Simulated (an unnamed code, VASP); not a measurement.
**Two plane-wave programs on Si**

```
Si
1.0
     2.53240    0.00000    0.00000
     0.00000    2.53240    0.00000
     0.00000    0.00000    2.53240
Si
1
Direct
  0.00000 0.00000 0.00000
```

Alike in both runs: task single point; functional LDA; k mesh 14 × 14 × 14; occupations fermi-dirac, width 0.1 eV; no spin polarisation.

```csv
,VASP,unnamed code
version,VASP 6.6.1,unnamed code
potentials or method,"VASP PAW LDA potentials, release 64 (Si), cutoff 520 eV","plane waves (420 eV) with PAW, scalar-relativistic"
valence electrons in the cell,4,4
```

VASP gave:

| Property | Result |
| --- | --- |
| pressure (GPa) | -3.5 |

**Question.** Which values does the unnamed code return?

**Answer.** Pressure (GPa): -3.6.

LDA's correlation is that of Perdew and Zunger in VASP and of Perdew and Wang (1992) in the unnamed code.
